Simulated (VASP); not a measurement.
# Mg4Se (P-62m) in VASP: single point with PBE

Aim: the single point of Mg4Se with PBE.

Program: VASP 6.6.1. These are calculated values, not measurements. Logs are shortened: lines on timing, memory, paths and dates and some standing lists are left out, and cuts for length are marked.

## 1. The cell of the first run

It takes space group P-62m (No. 189, hexagonal). Conventional cell: a = 7.463 Å, b = 7.463 Å, c = 5.331 Å, α = 90.00°, β = 90.00°, γ = 120.00°. Mg (site symmetry m2m) has 2 Se at 2.73 Å and 6 Mg at 3.27 to 3.56 Å within 3.6 Å. Mg (site symmetry m2m) has 8 Mg at 2.93 to 3.27 Å and 4 Se at 3.99 Å within 4.0 Å. Within 3.5 Å of Mg (site symmetry -6) lie 2 Se at 2.67 Å and 3 Mg at 2.97 Å. Within 3.5 Å of Se (site symmetry -6) lie 5 Mg at 2.67 to 2.73 Å.

The cell was generated, and may not be a known phase.

## 2. Single point, PBE

INCAR reads:

```
PREC = Accurate
ENCUT = 600
EDIFF = 1E-6
ISMEAR = 0
SIGMA = 0.2
LREAL = F
LASPH = T
NELM = 120
ALGO = Normal
ISIF = 2
LWAVE = F
LCHARG = F
GGA = PE
NBANDS = 25
GGA_COMPAT = F
```

KPOINTS reads:

```
regular mesh
0
Gamma
  3 3 4
```

POSCAR reads:

```
Mg4Se
1.0
    7.4625319442     -0.0000000031      0.0000000000
   -3.7312659694      6.4627422418      0.0000000000
    0.0000000000      0.0000000000      5.3305305779
Mg Se
8 2
Direct
    0.7247626695      0.0000000000      0.0000000000
    0.0000000000      0.7247626695      0.0000000000
    0.2752373305      0.2752373305      0.0000000000
    0.2269025586      0.0000000000      0.5000000000
    0.0000000000      0.2269025586      0.5000000000
    0.7730974414      0.7730974414      0.5000000000
    0.3333333333      0.6666666667      0.5000000000
    0.6666666667      0.3333333333      0.5000000000
    0.3333333333      0.6666666667      0.0000000000
    0.6666666667      0.3333333333      0.0000000000
```

Potentials or basis: VASP PAW PBE potentials, release 64 (Mg, Se).

The run is started by

```sh
> cat potpaw_PBE.64/Mg/POTCAR potpaw_PBE.64/Se/POTCAR > POTCAR
> mpirun -np 1 vasp_std > vasp.out
```

OUTCAR:

```text
PREC = Accurate
   ENCUT = 600
   EDIFF = 1E-6
   ISMEAR = 0
   LREAL = F
   LASPH = T
   NELM = 120
   ISIF = 2
   GGA = PE

 ion  position               nearest neighbor table
   1  0.725  0.000  0.000-  10 2.73   9 2.73   6 3.27   6 3.27   5 3.27   5 3.27   2 3.56   3 3.56

   2  0.000  0.725  0.000-   9 2.73  10 2.73   6 3.27   6 3.27   4 3.27   4 3.27   1 3.56   3 3.56

   3  0.275  0.275  0.000-  10 2.73   9 2.73   5 3.27   5 3.27   4 3.27   4 3.27   1 3.56   2 3.56

   4  0.227  0.000  0.500-   5 2.93   6 2.93   7 2.97   8 2.97   3 3.27   3 3.27   2 3.27   2 3.27

   5  0.000  0.227  0.500-   4 2.93   6 2.93   8 2.97   7 2.97   3 3.27   3 3.27   1 3.27   1 3.27

   6  0.773  0.773  0.500-   4 2.93   5 2.93   7 2.97   8 2.97   2 3.27   2 3.27   1 3.27   1 3.27

   7  0.333  0.667  0.500-   9 2.67   9 2.67   4 2.97   5 2.97   6 2.97
   8  0.667  0.333  0.500-  10 2.67  10 2.67   5 2.97   4 2.97   6 2.97
   9  0.333  0.667  0.000-   7 2.67   7 2.67   2 2.73   1 2.73   3 2.73
  10  0.667  0.333  0.000-   8 2.67   8 2.67   1 2.73   2 2.73   3 2.73

  LATTYP: Found a hexagonal cell.
 ALAT       =     7.4625319442
 C/A-ratio  =     0.7143058975

  Lattice vectors:

 A1 = (   7.4625319442,  -0.0000000031,   0.0000000000)
 A2 = (  -3.7312659694,   6.4627422418,   0.0000000000)
 A3 = (   0.0000000000,   0.0000000000,   5.3305305779)

Analysis of symmetry for initial positions (statically):
=====================================================================
 Subroutine PRICEL returns:
 Original cell was already a primitive cell.

 Routine SETGRP: Setting up the symmetry group for a
 hexagonal supercell.

 Subroutine GETGRP returns: Found 12 space group operations
 (whereof 12 operations were pure point group operations)
 out of a pool of 24 trial point group operations.

The static configuration has the point symmetry D_3h.

Analysis of symmetry for dynamics (positions and initial velocities):
=====================================================================
 Subroutine PRICEL returns:
 Original cell was already a primitive cell.

 Routine SETGRP: Setting up the symmetry group for a
 hexagonal supercell.

 Subroutine GETGRP returns: Found 12 space group operations
 (whereof 12 operations were pure point group operations)
 out of a pool of 24 trial point group operations.

The dynamic configuration has the point symmetry D_3h.

 Subroutine INISYM returns: Found 12 space group operations
 (whereof 12 operations are pure point group operations),
 and found     1 'primitive' translations

----------------------------------------------------------------------------------------

                                     Primitive cell

  volume of cell :     257.0831

  direct lattice vectors                    reciprocal lattice vectors
     7.462531944 -0.000000003  0.000000000     0.134002776  0.077366539  0.000000000
    -3.731265969  6.462742242  0.000000000     0.000000000  0.154733078  0.000000000
     0.000000000  0.000000000  5.330530578     0.000000000  0.000000000  0.187598586

  length of vectors
     7.462531944  7.462531944  5.330530578     0.154733078  0.154733078  0.187598586

  position of ions in fractional coordinates (direct lattice)
     0.724762670  0.000000000  0.000000000
     0.000000000  0.724762670  0.000000000
     0.275237330  0.275237330  0.000000000
     0.226902559  0.000000000  0.500000000
     0.000000000  0.226902559  0.500000000
     0.773097441  0.773097441  0.500000000
     0.333333333  0.666666667  0.500000000
     0.666666667  0.333333333  0.500000000
     0.333333333  0.666666667  0.000000000
     0.666666667  0.333333333  0.000000000

  ion indices of the primitive-cell ions
   primitive index   ion index
                 1           1
                 2           2
                 3           3
                 4           4
                 5           5
                 6           6
                 7           7
                 8           8
                 9           9
                10          10

----------------------------------------------------------------------------------------

 KPOINTS: regular mesh

Automatic generation of k-mesh.
 Grid dimensions read from file:
 generate k-points for:    3    3    4

 Generating k-lattice:

  Cartesian coordinates                     Fractional coordinates (reciprocal lattice)
     0.044667592  0.025788846  0.000000000     0.333333333 -0.000000000  0.000000000
     0.000000000  0.051577693  0.000000000     0.000000000  0.333333333  0.000000000
     0.000000000  0.000000000  0.046899647     0.000000000  0.000000000  0.250000000

  Length of vectors
     0.051577693  0.051577693  0.046899647

  Shift w.r.t. Gamma in fractional coordinates (k-lattice)
     0.000000000  0.000000000  0.000000000

 Subroutine IBZKPT returns following result:
 ===========================================

 Found      9 irreducible k-points:

 Following reciprocal coordinates:
            Coordinates               Weight
  0.000000  0.000000  0.000000      1.000000
  0.333333  0.000000  0.000000      6.000000
  0.333333  0.333333  0.000000      2.000000
  0.000000  0.000000  0.250000      2.000000
  0.333333  0.000000  0.250000     12.000000
  0.333333  0.333333  0.250000      4.000000
  0.000000  0.000000  0.500000      1.000000
  0.333333  0.000000  0.500000      6.000000
  0.333333  0.333333  0.500000      2.000000
   k-points           NKPTS =      9   k-points in BZ     NKDIM =      9   number of bands    NBANDS=     25
   number of dos      NEDOS =    301   number of ions     NIONS =     10
   total plane-waves  NPLWV = 172800
   dimension x,y,z NGX =    60 NGY =   60 NGZ =   48
   dimension x,y,z NGXF=   120 NGYF=  120 NGZF=   96
   ions per type =               8   2
   NGX,Y,Z   is equivalent  to a cutoff of  13.37, 13.37, 14.97 a.u.
   NGXF,Y,Z  is equivalent  to a cutoff of  26.73, 26.73, 29.94 a.u.
 SYSTEM =  unknown system
   PREC   = accura    normal or accurate (medium, high low for compatibility)
   ISTART =      0    job   : 0-new  1-cont  2-samecut
   ICHARG =      2    charge: 1-file 2-atom 10-const
   ISPIN  =      1    spin polarized calculation?
   LNONCOLLINEAR =      F non collinear calculations
   LSORBIT =      F    spin-orbit coupling
   LASPH  =      T    aspherical Exc in radial PAW
   ENCUT  =  600.0 eV  44.10 Ry    6.64 a.u.  14.90 14.90 10.65*2*pi/ulx,y,z
   NELM   =    120;   NELMIN=  2; NELMDL= -5     # of ELM steps
   EDIFF  = 0.1E-05   stopping-criterion for ELM
   LREAL  =      F    real-space projection
   EDIFFG = 0.1E-04   stopping-criterion for IOM
   NSW    =      0    number of steps for IOM
   IBRION =     -1    ionic relax: 0-MD 1-quasi-New 2-CG
   NFREE  =      0    steps in history (QN), initial steepest desc. (CG)
   ISIF   =      2    stress and relaxation
   ISYM   =      2    0-nonsym 1-usesym 2-fastsym
   POTIM  = 0.5000    time-step for ionic-motion
   TEBEG  =    0.0;   TEEND  =   0.0 temperature during run
   PSTRESS=    0.0 pullay stress
   NELECT =      28.0000    total number of electrons
   NUPDOWN=      -1.0000    fix difference up-down
   EMIN   =  10.00;   EMAX   =-10.00  energy-range for DOS
   EFERMI =   0.00;   METHOD = LEGACY
   ISMEAR =     0;   SIGMA  =   0.20  broadening in eV -4-tet -1-fermi 0-gaus
   EFERMI_NEDOS =   21; number of points for ismear=-14 and -15
   IALGO  =     38    algorithm
   IMIX   =      4    mixing-type and parameters
     AMIX     =   0.40;   BMIX     =  1.00
     AMIX_MAG =   1.60;   BMIX_MAG =  1.00
  volume/ion in A,a.u.               =      25.71       173.49
  Fermi-wavevector in a.u.,A,eV,Ry     =   0.781813  1.477413  8.316315  0.611232
  Thomas-Fermi vector in A             =   1.885408
   LORBIT       =      0    0 simple, 1 ext, 2 COOP (PROOUT), +10 PAW based schemes
   GGA     = PE    functional components
   LHFCALC =     F    Hartree Fock is set to
   AEXX    =    0.0000 exact exchange contribution
   IVDW    =     0    specifies the selected vdW correction
   LEPSILON=     F    determine dielectric tensor
   LRPA    =     F    only Hartree local field effects (RPA)
 non-spin polarized calculation
 Gauss-broadening in eV      SIGMA  =   0.20
  energy-cutoff  :      600.00
  volume of cell :      257.08
 maximum number of plane-waves:      8622
 NGX is ok and might be reduce to    60

 number of electron      27.9999999 magnetization

 Free energy of the ion-electron system (eV)
  ---------------------------------------------------
  ext. energy  EPLUGINS =         0.00000000
  ---------------------------------------------------
  free energy    TOTEN  =       -20.12187776 eV

  energy without entropy =      -19.98812711  energy(sigma->0) =      -20.05500244

 E-fermi :   2.5443     XC(G=0):  -8.2764

 val. band max:        2.5288696128   @ k =   0.3333   0.0000   0.5000
 cond. band min:       2.6242506168   @ k =   0.3333   0.3333   0.5000
 fundamental gap:      0.0953810040
 Fermi energy:         2.5442945219

 k-point     1 :       0.0000    0.0000    0.0000
  band No.  band energies     occupation
      1     -11.0863      2.00000
      2     -10.8368      2.00000
      3      -2.7455      2.00000
      4      -2.1746      2.00000
      5      -2.1746      2.00000
      6      -1.7574      2.00000
[... 17 lines left out ...]
     24       5.7286      0.00000
     25       6.4743      0.00000

 k-point     2 :       0.3333    0.0000    0.0000
  band No.  band energies     occupation
      1     -11.0342      2.00000
      2     -10.8906      2.00000
      3      -3.0967      2.00000
      4      -2.4860      2.00000
      5      -1.9439      2.00000
      6      -1.6422      2.00000
[... 17 lines left out ...]
     24       6.1664      0.00000
     25       6.4658      0.00000
[... 166 lines left out ...]
     24       6.5911      0.00000
     25       7.1409      0.00000

 k-point     9 :       0.3333    0.3333    0.5000
  band No.  band energies     occupation
      1     -10.9115      2.00000
      2     -10.9115      2.00000
      3      -2.7826      2.00000
      4      -2.7826      2.00000
      5      -2.5579      2.00000
      6      -1.6873      2.00000
[... 17 lines left out ...]
     24       5.7618      0.00000
     25       7.1824      0.00000

------------------------ aborting loop because EDIFF is reached ----------------------------------------

  FORCE on cell =-STRESS in cart. coord.  units (eV):
  Direction    XX          YY          ZZ          XY          YZ          ZX
  --------------------------------------------------------------------------------------
  -------------------------------------------------------------------------------------
  Total       -0.0975260     -0.0975260      0.7668475     -0.0000000      0.0000000      0.0000000
  in kB       -0.6077957     -0.6077957      4.7790999     -0.0000000      0.0000000      0.0000000
  external PRESSURE =       1.1878362 kB  Pullay stress =       0.0000000 kB

 VOLUME and BASIS-vectors are now :
 -----------------------------------------------------------------------------
  energy-cutoff  :      600.00
  volume of cell :      257.08
      direct lattice vectors                 reciprocal lattice vectors
     7.462531944 -0.000000003  0.000000000     0.134002776  0.077366539  0.000000000
    -3.731265969  6.462742242  0.000000000     0.000000000  0.154733078  0.000000000
     0.000000000  0.000000000  5.330530578     0.000000000  0.000000000  0.187598586

 POSITION                                       TOTAL-FORCE (eV/Angst)
 -----------------------------------------------------------------------------------
      5.40856     -0.00000      0.00000         0.003763     -0.000000      0.000000
     -2.70428      4.68395      0.00000        -0.001882      0.003259      0.000000
      1.02698      1.77879      0.00000        -0.001882     -0.003259     -0.000000
      1.69327     -0.00000      2.66527        -0.019633      0.000000      0.000000
     -0.84663      1.46641      2.66527         0.009816     -0.017003      0.000000
      2.88463      4.99633      2.66527         0.009816      0.017003     -0.000000
      0.00000      4.30849      2.66527         0.000000     -0.000000      0.000000
      3.73127      2.15425      2.66527         0.000000     -0.000000      0.000000
      0.00000      4.30849      0.00000         0.000000     -0.000000      0.000000
      3.73127      2.15425      0.00000         0.000000      0.000000      0.000000
 -----------------------------------------------------------------------------------
    total drift:                                0.000000      0.000001     -0.000000

  FREE ENERGIE OF THE ION-ELECTRON SYSTEM (eV)
  ---------------------------------------------------
  free  energy   TOTEN  =       -20.1218777642 eV

  energy  without entropy=      -19.9881271126  energy(sigma->0) =      -20.05500244
```

Wall time 1.8 min (1 thread of Intel Xeon 8481C, shared host); peak memory 0.44 GiB.

What came out:

- Free energy: -20.1219 eV
- Pressure: 0.1 GPa
- Largest force: 0.020 eV/Å
- Band gap on the k mesh: zero (bands 14 and 15 overlap by 0.83 eV)

Forces in eV/Å, atoms in the order of the input:
```
Mg   0.004  0.000  0.000
Mg  -0.002  0.003  0.000
Mg  -0.002 -0.003  0.000
Mg  -0.020  0.000  0.000
Mg   0.010 -0.017  0.000
Mg   0.010  0.017  0.000
Mg   0.000  0.000  0.000
Mg   0.000  0.000  0.000
Se   0.000  0.000  0.000
Se   0.000  0.000  0.000
```

Levels at points of the mesh, in eV from the Fermi level:
```csv
k point,band 10,band 11,band 12,band 13,band 14,band 15,band 16,band 17,band 18,band 19
"(0.00, 0.00, 0.00)",-2.11,-1.18,-1.18,-0.56,0.18,0.22,0.22,0.39,1.76,1.76
"(0.00, 0.00, 0.50)",-3.22,-1.74,-1.74,-1.25,-1.25,0.33,0.33,0.40,2.07,2.19
```

The gap in the log of VASP goes by the Fermi energy; the results here count the filled bands.